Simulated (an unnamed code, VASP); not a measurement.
**ZnO: VASP beside the unnamed code**

```
Zn O
1.0
     3.27320    0.00000    0.00000
    -1.63660    2.83467    0.00000
     0.00000    0.00000    5.34511
Zn O
2 2
Direct
  0.00000 0.00000 0.00000
  0.33333 0.66667 0.50000
  0.00000 0.00000 0.37500
  0.33333 0.66667 0.87500
```

Alike in both runs: task relaxation of cell and atoms; functional r2SCAN; k mesh 12 × 12 × 6; occupations gaussian, width 0.02 eV; no spin polarisation.

```csv
,VASP,unnamed code
version,VASP 6.6.1,unnamed code
potentials or method,"VASP PAW PBE potentials, release 64 (Zn, O)","scalar-relativistic, plane waves, PAW"
plane-wave cutoff (eV),600,500
valence electrons in the cell,36,36
```

```tsv
	VASP	unnamed code	unnamed code less VASP
gap on the k mesh at the Fermi level, each at its own relaxed structure (eV)	1.23	1.24	+0.008
relaxed volume (Å³/atom)	11.87	11.81	-0.058
```

VASP's potentials were made for PBE, not for r2SCAN.

How long it took:

- unnamed code: 94 s of wall time on 1 thread of an Intel Xeon at 2.7 GHz, started by `dft run input.yaml --threads 1 --pin off --max-ram 2560MiB --backend cpu --events-out ev --progress --plain --runs-dir out`.

Each run was timed once on a shared host, so it is rough. The unnamed code's time covers its whole relaxation, of 6 steps. The unnamed code was a development build.
